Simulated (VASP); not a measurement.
Here is a VASP 6.6.1 calculation.

The input INCAR:

```
ALGO = Normal
EDIFF = 1E-6
ENCUT = 500
GGA = PE
GGA_COMPAT = F
ISIF = 2
ISMEAR = 0
LASPH = T
LCHARG = F
LREAL = F
LWAVE = F
NBANDS = 16
NELM = 120
PREC = Accurate
SIGMA = 0.1
```

Contents of KPOINTS:

```
k-points
0
Gamma
  4 4 4
```

File POSCAR:

```
TaBr
1.0
    3.7988968700      0.0000000000      0.0000000000
    0.0000000000      3.7988968700      0.0000000000
    0.0000000000      0.0000000000      4.3657737500
Ta Br
1 1
Direct
    0.5000000000      0.5000000000      0.0000000000
    0.0000000000      0.0000000000      0.0000000000
```

Potentials or basis: VASP PAW PBE potentials, release 64 (Ta_pv, Br).

Command:

```bash
$ cat potpaw_PBE.64/Ta_pv/POTCAR potpaw_PBE.64/Br/POTCAR > POTCAR
$ mpirun -np 1 vasp_std > vasp.out
```

(1) Estimate the band gap on the k mesh.

(2) What does it give for the pressure?

## Answers

(1) zero (bands 9 and 10 overlap by 1.34 eV).

(2) -6.2 GPa.

Caveat: the k points lie up to 0.41 Å⁻¹ apart, too coarse for converged energies and pressures of a metal; spin-orbit coupling is left out, which moves the levels of the heavy elements.

Cost: the PBE single point behind this (2 atoms in its input) took 13 s of wall time on one MPI rank of Intel Xeon 8259CL. The host was shared with other jobs, which can slow a run.
